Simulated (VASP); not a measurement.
# Te2Pt in VASP: single point with PBE+D3(BJ)

Aim: the single point of Te2Pt with PBE+D3(BJ).

All numbers are computed with VASP 6.6.1; they aren't measurements. Logs are shortened: lines on timing, memory, paths and dates and some standing lists are left out, and cuts for length are marked.

### Step 1. The cell of the first run

The cell holds a slab with vacuum, 3 atoms: a = 4.069 Å, b = 4.069 Å, c = 22.630 Å, α = 90.00°, β = 90.00°, γ = 120.00°.

### Step 2. Single point, PBE+D3(BJ)

File INCAR:

```
SYSTEM = Te2Pt
PREC = Accurate
ENCUT = 400
EDIFF = 1E-6
ISMEAR = 0
SIGMA = 0.04
LREAL = .FALSE.
LASPH = .TRUE.
NELM = 120
ALGO = Normal
ISIF = 2
LWAVE = .FALSE.
LCHARG = .FALSE.
LDIPOL = .TRUE.
IDIPOL = 3
DIPOL = 0.5 0.5 0.397
GGA = PE
IVDW = 12
NBANDS = 18
GGA_COMPAT = .FALSE.
NELMDL = -8
```

File KPOINTS:

```
Automatic mesh
0
G
  12 12 1
  0 0 0
```

File POSCAR:

```
Te2Pt
1.0
    4.0685005302      0.0000000000      0.0000000000
   -2.0342502651      3.5234248145      0.0000000000
    0.0000000000      0.0000000000     22.6300000000
Te Pt
2 1
Direct
    0.3333333333      0.6666666667      0.3363239374
    0.6666666667      0.3333333333      0.4566565852
    0.0000000000      0.0000000000      0.3966399974
```

Potentials or basis: VASP PAW PBE potentials, release 64 (Te, Pt).

Run with:

```bash
cat potpaw_PBE.64/Te/POTCAR potpaw_PBE.64/Pt/POTCAR > POTCAR
mpirun -np 1 vasp_std > vasp.out
```

OUTCAR:

```text
SYSTEM = Te2Pt
   PREC = Accurate
   ENCUT = 400
   EDIFF = 1E-6
   ISMEAR = 0
   LREAL = .FALSE.
   LASPH = .TRUE.
   NELM = 120
   ISIF = 2
   GGA = PE
   IVDW = 12
   NELMDL = -8
 IVDW          = 12

 ion  position               nearest neighbor table
   1  0.333  0.667  0.336-   3 2.72   3 2.72   3 2.72   2 3.60   2 3.60   2 3.60
   2  0.667  0.333  0.457-   3 2.71   3 2.71   3 2.71   1 3.60   1 3.60   1 3.60
   3  0.000  0.000  0.397-   2 2.71   2 2.71   2 2.71   1 2.72   1 2.72   1 2.72

  LATTYP: Found a hexagonal cell.
 ALAT       =     4.0685005302
 C/A-ratio  =     5.5622458033

  Lattice vectors:

 A1 = (   4.0685005302,   0.0000000000,   0.0000000000)
 A2 = (  -2.0342502651,   3.5234248145,   0.0000000000)
 A3 = (   0.0000000000,   0.0000000000,  22.6300000000)

Analysis of symmetry for initial positions (statically):
=====================================================================
 Subroutine PRICEL returns:
 Original cell was already a primitive cell.

 Routine SETGRP: Setting up the symmetry group for a
 hexagonal supercell.

 Subroutine GETGRP returns: Found  6 space group operations
 (whereof  6 operations were pure point group operations)
 out of a pool of 24 trial point group operations.

The static configuration has the point symmetry C_3v.

Analysis of symmetry for dynamics (positions and initial velocities):
=====================================================================
 Subroutine PRICEL returns:
 Original cell was already a primitive cell.

 Routine SETGRP: Setting up the symmetry group for a
 hexagonal supercell.

 Subroutine GETGRP returns: Found  6 space group operations
 (whereof  6 operations were pure point group operations)
 out of a pool of 24 trial point group operations.

The dynamic configuration has the point symmetry C_3v.

 Subroutine INISYM returns: Found  6 space group operations
 (whereof  6 operations are pure point group operations),
 and found     1 'primitive' translations

----------------------------------------------------------------------------------------

                                     Primitive cell

  volume of cell :     324.4023

  direct lattice vectors                    reciprocal lattice vectors
     4.068500530  0.000000000  0.000000000     0.245790800  0.141907385  0.000000000
    -2.034250265  3.523424814  0.000000000     0.000000000  0.283814769  0.000000000
     0.000000000  0.000000000 22.630000000     0.000000000  0.000000000  0.044189129

  length of vectors
     4.068500530  4.068500530 22.630000000     0.283814769  0.283814769  0.044189129

  position of ions in fractional coordinates (direct lattice)
     0.333333333  0.666666667  0.336323937
     0.666666667  0.333333333  0.456656585
     0.000000000  0.000000000  0.396639997

  ion indices of the primitive-cell ions
   primitive index   ion index
                 1           1
                 2           2
                 3           3

----------------------------------------------------------------------------------------

 KPOINTS: Automatic mesh

Automatic generation of k-mesh.
 Grid dimensions read from file:
 generate k-points for:   12   12    1

 Generating k-lattice:

  Cartesian coordinates                     Fractional coordinates (reciprocal lattice)
     0.020482567  0.011825615  0.000000000     0.083333333  0.000000000  0.000000000
     0.000000000  0.023651231  0.000000000     0.000000000  0.083333333  0.000000000
     0.000000000  0.000000000  0.044189129     0.000000000  0.000000000  1.000000000

  Length of vectors
     0.023651231  0.023651231  0.044189129

  Shift w.r.t. Gamma in fractional coordinates (k-lattice)
     0.000000000  0.000000000  0.000000000

 Subroutine IBZKPT returns following result:
 ===========================================

 Found     19 irreducible k-points:

 Following reciprocal coordinates:
            Coordinates               Weight
  0.000000  0.000000  0.000000      1.000000
  0.083333  0.000000  0.000000      6.000000
  0.166667  0.000000  0.000000      6.000000
  0.250000  0.000000  0.000000      6.000000
  0.333333  0.000000  0.000000      6.000000
  0.416667  0.000000  0.000000      6.000000
[... 11 lines left out ...]
  0.333333  0.250000  0.000000     12.000000
  0.333333  0.333333  0.000000      2.000000
   k-points           NKPTS =     19   k-points in BZ     NKDIM =     19   number of bands    NBANDS=     18
   number of dos      NEDOS =    301   number of ions     NIONS =      3
   total plane-waves  NPLWV = 117600
   dimension x,y,z NGX =    28 NGY =   28 NGZ =  150
   dimension x,y,z NGXF=    56 NGYF=   56 NGZF=  300
   ions per type =               2   1
   NGX,Y,Z   is equivalent  to a cutoff of  11.44, 11.44, 11.02 a.u.
   NGXF,Y,Z  is equivalent  to a cutoff of  22.88, 22.88, 22.04 a.u.
 SYSTEM =  Te2Pt
   PREC   = accura    normal or accurate (medium, high low for compatibility)
   ISTART =      0    job   : 0-new  1-cont  2-samecut
   ICHARG =      2    charge: 1-file 2-atom 10-const
   ISPIN  =      1    spin polarized calculation?
   LNONCOLLINEAR =      F non collinear calculations
   LSORBIT =      F    spin-orbit coupling
   LASPH  =      T    aspherical Exc in radial PAW
   ENCUT  =  400.0 eV  29.40 Ry    5.42 a.u.   6.63  6.63 36.90*2*pi/ulx,y,z
   NELM   =    120;   NELMIN=  2; NELMDL= -8     # of ELM steps
   EDIFF  = 0.1E-05   stopping-criterion for ELM
   LREAL  =      F    real-space projection
   EDIFFG = 0.1E-04   stopping-criterion for IOM
   NSW    =      0    number of steps for IOM
   IBRION =     -1    ionic relax: 0-MD 1-quasi-New 2-CG
   NFREE  =      0    steps in history (QN), initial steepest desc. (CG)
   ISIF   =      2    stress and relaxation
   ISYM   =      2    0-nonsym 1-usesym 2-fastsym
   POTIM  = 0.5000    time-step for ionic-motion
   TEBEG  =    0.0;   TEEND  =   0.0 temperature during run
   PSTRESS=    0.0 pullay stress
   NELECT =      22.0000    total number of electrons
   NUPDOWN=      -1.0000    fix difference up-down
   EMIN   =  10.00;   EMAX   =-10.00  energy-range for DOS
   EFERMI =   0.00;   METHOD = LEGACY
   ISMEAR =     0;   SIGMA  =   0.04  broadening in eV -4-tet -1-fermi 0-gaus
   EFERMI_NEDOS =   21; number of points for ismear=-14 and -15
   IALGO  =     38    algorithm
   IMIX   =      4    mixing-type and parameters
     AMIX     =   0.40;   BMIX     =  1.00
     AMIX_MAG =   1.60;   BMIX_MAG =  1.00
  volume/ion in A,a.u.               =     108.13       729.72
  Fermi-wavevector in a.u.,A,eV,Ry     =   0.667607  1.261595  6.064110  0.445700
  Thomas-Fermi vector in A             =   1.742266
   LORBIT       =      0    0 simple, 1 ext, 2 COOP (PROOUT), +10 PAW based schemes
   GGA     = PE    functional components
   LHFCALC =     F    Hartree Fock is set to
   AEXX    =    0.0000 exact exchange contribution
   IVDW    =    12    specifies the selected vdW correction
   LEPSILON=     F    determine dielectric tensor
   LRPA    =     F    only Hartree local field effects (RPA)
 non-spin polarized calculation
 Gauss-broadening in eV      SIGMA  =   0.04
  energy-cutoff  :      400.00
  volume of cell :      324.40
 maximum number of plane-waves:      5977
 NGX is ok and might be reduce to    28
   NGX = 13   NGY = 13   NGZ = 73

 number of electron      22.0000003 magnetization

 dipolmoment           0.000000      0.000000      0.000221 electrons x Angstroem

 Free energy of the ion-electron system (eV)
  ---------------------------------------------------
  ext. energy  EPLUGINS =         0.00000000
  ---------------------------------------------------
  free energy    TOTEN  =       -13.47693965 eV

  energy without entropy =      -13.47693965  energy(sigma->0) =      -13.47693965

 E-fermi :  -1.7399     XC(G=0):  -3.0471

 val. band max:       -1.9536408117   @ k =   0.0000   0.0000   0.0000
 cond. band min:      -1.1001489146   @ k =   0.2500   0.0000   0.0000
 fundamental gap:      0.8534918971
 Fermi energy:        -1.7399293692

 k-point     1 :       0.0000    0.0000    0.0000
  band No.  band energies     occupation
      1     -14.6067      2.00000
      2     -12.5855      2.00000
      3      -6.8936      2.00000
      4      -6.8936      2.00000
      5      -6.7620      2.00000
      6      -5.1036      2.00000
[... 10 lines left out ...]
     17       2.9821      0.00000
     18       3.6443      0.00000

 k-point     2 :       0.0833    0.0000    0.0000
  band No.  band energies     occupation
      1     -14.5354      2.00000
      2     -12.5879      2.00000
      3      -6.9052      2.00000
      4      -6.8561      2.00000
      5      -6.7031      2.00000
      6      -5.1654      2.00000
[... 10 lines left out ...]
     17       3.0945      0.00000
     18       3.5478      0.00000

 k-point     3 :       0.1667    0.0000    0.0000
  band No.  band energies     occupation
      1     -14.3281      2.00000
      2     -12.5973      2.00000
      3      -6.9188      2.00000
      4      -6.7534      2.00000
      5      -6.5415      2.00000
      6      -5.3980      2.00000
[... 10 lines left out ...]
     17       3.4539      0.00000
     18       3.8585      0.00000

 k-point     4 :       0.2500    0.0000    0.0000
  band No.  band energies     occupation
      1     -14.0071      2.00000
      2     -12.6200      2.00000
      3      -6.9244      2.00000
      4      -6.6189      2.00000
      5      -6.3888      2.00000
      6      -5.7882      2.00000
[... 10 lines left out ...]
     17       3.8864      0.00000
     18       4.3542      0.00000

 k-point     5 :       0.3333    0.0000    0.0000
  band No.  band energies     occupation
      1     -13.6170      2.00000
      2     -12.6662      2.00000
      3      -7.1871      2.00000
      4      -6.5086      2.00000
      5      -6.4140      2.00000
      6      -5.7467      2.00000
[... 10 lines left out ...]
     17       3.9860      0.00000
     18       4.5493      0.00000

 k-point     6 :       0.4167    0.0000    0.0000
  band No.  band energies     occupation
      1     -13.2314      2.00000
      2     -12.7563      2.00000
      3      -7.6860      2.00000
      4      -6.4575      2.00000
      5      -6.1625      2.00000
      6      -5.5896      2.00000
[... 10 lines left out ...]
     17       4.4064      0.00000
     18       5.1477      0.00000

 k-point     7 :       0.5000    0.0000    0.0000
  band No.  band energies     occupation
      1     -12.9528      2.00000
      2     -12.9135      2.00000
      3      -7.9024      2.00000
      4      -6.4466      2.00000
      5      -5.8464      2.00000
      6      -5.7139      2.00000
[... 10 lines left out ...]
     17       4.5318      0.00000
     18       5.2944      0.00000

 k-point     8 :       0.0833    0.0833    0.0000
  band No.  band energies     occupation
      1     -14.3960      2.00000
      2     -12.5937      2.00000
      3      -6.9132      2.00000
      4      -6.7891      2.00000
      5      -6.5931      2.00000
      6      -5.2600      2.00000
[... 10 lines left out ...]
     17       3.3924      0.00000
     18       3.4297      0.00000
[... 124 lines left out ...]
     17       4.7149      0.00000
     18       4.7876      0.00000

 k-point    15 :       0.3333    0.1667    0.0000
  band No.  band energies     occupation
      1     -13.1252      2.00000
      2     -12.7402      2.00000
      3      -7.5108      2.00000
      4      -6.6178      2.00000
      5      -6.1680      2.00000
      6      -5.5550      2.00000
[... 10 lines left out ...]
     17       4.8751      0.00000
     18       5.0692      0.00000

 k-point    16 :       0.4167    0.1667    0.0000
  band No.  band energies     occupation
      1     -12.8851      2.00000
      2     -12.8678      2.00000
      3      -7.7065      2.00000
      4      -6.6033      2.00000
      5      -6.0344      2.00000
      6      -5.5629      2.00000
[... 10 lines left out ...]
     17       4.8179      0.00000
     18       4.8851      0.00000

 k-point    17 :       0.2500    0.2500    0.0000
  band No.  band energies     occupation
      1     -13.1544      2.00000
      2     -12.7108      2.00000
      3      -7.2772      2.00000
      4      -6.6861      2.00000
      5      -6.3817      2.00000
      6      -5.5987      2.00000
[... 10 lines left out ...]
     17       5.2131      0.00000
     18       5.2751      0.00000

 k-point    18 :       0.3333    0.2500    0.0000
  band No.  band energies     occupation
      1     -12.9119      2.00000
      2     -12.7722      2.00000
      3      -7.4791      2.00000
      4      -6.6759      2.00000
      5      -6.4608      2.00000
      6      -5.5036      2.00000
[... 10 lines left out ...]
     17       5.1604      0.00000
     18       5.5114      0.00000

 k-point    19 :       0.3333    0.3333    0.0000
  band No.  band energies     occupation
      1     -12.8107      2.00000
      2     -12.8018      2.00000
      3      -7.4041      2.00000
      4      -6.7017      2.00000
      5      -6.6981      2.00000
      6      -5.4637      2.00000
[... 10 lines left out ...]
     17       5.3343      0.00000
     18       5.3394      0.00000

------------------------ aborting loop because EDIFF is reached ----------------------------------------

 vacuum level on the upper side and lower side of the slab       (xc-potential included)        -0.006        -0.009

 Edisp (eV)   -0.99505

 E8    (eV) :    -0.4860

  FORCE on cell =-STRESS in cart. coord.  units (eV):
  Direction    XX          YY          ZZ          XY          YZ          ZX
  --------------------------------------------------------------------------------------
  -------------------------------------------------------------------------------------
  Total      -1.85188    -1.85188    -0.13155     0.00000     0.00000     0.00000
  in kB      -9.14620    -9.14620    -0.64971     0.00000     0.00000     0.00000
  external pressure =       -6.31 kB  Pullay stress =        0.00 kB

 VOLUME and BASIS-vectors are now :
 -----------------------------------------------------------------------------
  energy-cutoff  :      400.00
  volume of cell :      324.40
      direct lattice vectors                 reciprocal lattice vectors
     4.068500530  0.000000000  0.000000000     0.245790800  0.141907385  0.000000000
    -2.034250265  3.523424814  0.000000000     0.000000000  0.283814769  0.000000000
     0.000000000  0.000000000 22.630000000     0.000000000  0.000000000  0.044189129

 POSITION                                       TOTAL-FORCE (eV/Angst)
 -----------------------------------------------------------------------------------
     -0.00000      2.34895      7.61101         0.000000      0.000000      0.059999
      2.03425      1.17447     10.33414        -0.000000      0.000000     -0.018646
      0.00000      0.00000      8.97596        -0.000000     -0.000000     -0.041354
 -----------------------------------------------------------------------------------
    total drift:                                0.000000      0.000000      0.000040

  FREE ENERGIE OF THE ION-ELECTRON SYSTEM (eV)
  ---------------------------------------------------
  free  energy   TOTEN  =       -14.4719857833 eV

  energy  without entropy=      -14.4719857833  energy(sigma->0) =      -14.47198578

 vacuum level on the upper side and lower side of the slab         2.930         2.927
```

Wall time 2.5 min (1 thread of Intel Xeon 8481C, shared host); peak memory 0.37 GiB.

What came out:

```yaml
Free_energy: -14.4720 eV
Largest_force: 0.060 eV/Å
Band_gap_on_the_k_mesh: 0.85 eV (least direct gap 1.05 eV)
Dispersion_energy_per_atom: -0.332 eV
```

Forces on the atoms (eV/Å):
```
Te   0.000  0.000  0.060
Te   0.000  0.000 -0.019
Pt   0.000  0.000 -0.041
```

Levels at points of the mesh, in eV from the valence-band top:
```
           k point  band 8  band 9  band 10  band 11  band 12  band 13  band 14  band 15
(0.00, 0.00, 0.00)   -1.71   -0.48     0.00     0.00     2.34     2.34     3.86     4.10
(0.50, 0.00, 0.00)   -2.79   -2.40    -2.06    -1.42     1.72     2.14     3.23     5.11
```

Caveat: spin-orbit coupling is left out, which moves the levels of the heavy elements.
